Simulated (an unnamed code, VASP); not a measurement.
## ZrSb4S3 in VASP and in the unnamed code

File INCAR:

```
SYSTEM = ZrSb4S3
PREC = Accurate ; ENCUT = 520
EDIFF = 1E-7 ; ISMEAR = 0
SIGMA = 0.1 ; LREAL = .FALSE.
LASPH = .TRUE. ; NELM = 100
ALGO = Normal ; ISIF = 2
LWAVE = .FALSE. ; LCHARG = .TRUE.
GGA = PE ; LELF = .TRUE.
LVHAR = .TRUE. ; NBANDS = 35
```

KPOINTS

```
regular mesh
0
G
  6 6 8
  0 0 0
```

POSCAR

```
ZrSb4S3
1.0
    2.9884318453     -8.0473875179     -0.0025615381
    2.9884318453      8.0473875179     -0.0025615381
   -2.5496237263      0.0000000000      4.3818625926
Zr Sb S
1 4 3
Direct
    0.0000000000      0.0000000000      0.0000000000
    0.4011749183      0.5988250817      0.0000000000
    0.5988250817      0.4011749183      0.0000000000
    0.0000000000      0.5000000000      0.5000000000
    0.5000000000      0.0000000000      0.5000000000
    0.1557907567      0.8442092433      0.0000000000
    0.8442092433      0.1557907567      0.0000000000
    0.0000000000      0.0000000000      0.5000000000
```

Input for the unnamed code:

```yaml
crystal:
  lattice:
    - [2.9884318453, -8.0473875179, -0.0025615381]
    - [2.9884318453, 8.0473875179, -0.0025615381]
    - [-2.5496237263, 0.0, 4.3818625926]
  atoms:
    - { symbol: Zr, position: [0.0, 0.0, 0.0] }
    - { symbol: Sb, position: [0.4011749183, 0.5988250817, 0.0] }
    - { symbol: Sb, position: [0.5988250817, 0.4011749183, 0.0] }
    - { symbol: Sb, position: [0.0, 0.5, 0.5] }
    - { symbol: Sb, position: [0.5, 0.0, 0.5] }
    - { symbol: S, position: [0.1557907567, 0.8442092433, 0.0] }
    - { symbol: S, position: [0.8442092433, 0.1557907567, 0.0] }
    - { symbol: S, position: [0.0, 0.0, 0.5] }
basis:
  ecutwfc: 420
kpoints:
  mp_grid: { grid: [6, 6, 8] }
  band_path:
    path:
      - [[0.0, 0.0, 0.0], [-0.5, 0.5, 0.0], [-0.5, 0.5, 0.5], [0.0, 0.0, 0.5], [0.0, 0.0, 0.0]]
      - [[-0.5, 0.0, 0.5], [0.0, 0.0, 0.0], [-0.5, 0.0, 0.0]]
    npoints: 14
hamiltonian:
  xc: pbe
scf:
  occupations: { method: gaussian, width: 0.1 }
  n_extra_bands: 20
output:
  forces: true
  stress: true
  eigenvalues: true
  populations: true
  dos: { projected: true, de: 0.02, nscf_kmesh: { grid: [8, 8, 10] } }
  bader: true
  write_density: true
  write_potential: true
  elf: true
  volumetric_format: npy
```

Alike in both runs: task single point; functional PBE; k mesh 6 × 6 × 8; occupations gaussian, width 0.1 eV; no spin polarisation.

|  | VASP | unnamed code |
| --- | --- | --- |
| version | VASP 6.6.1 | unnamed code |
| potentials or method | VASP PAW PBE potentials, release 64 (Zr_sv, Sb, S) | scalar-relativistic, plane waves, PAW |
| plane-wave cutoff (eV) | 520 | 420 |
| valence electrons in the cell | 50 | 90 |

|  | VASP | unnamed code | unnamed code less VASP |
| --- | --- | --- | --- |
| gap on the k mesh at the Fermi level (eV) | none | none | - |
| pressure (GPa) | -0.1 | 0.0 | +0.09 |
| rms of the force components (eV/Å) | 0.003 | 0.000 | -0.0028 |

Atom by atom the forces differ by 0.003 eV/Å (rms over components). A gap of «none» marks a metal or a gap that the smearing closes. VASP's potentials hold 50 valence electrons a cell and the unnamed code's 90, so a difference there can come from the potentials and not from the codes.

Spin-orbit coupling is off throughout.

Time and hardware:

- unnamed code: 5.4 min of wall time on 1 thread of an Arm Neoverse V1, started by `dft run input.yaml --threads 1 --pin off --max-ram 2560MiB --backend cpu --events-out ev --progress --plain --runs-dir out`.

Each run was timed once on a shared host, so it is rough. A run may also have computed things that aren't shown. The unnamed code was a development build.
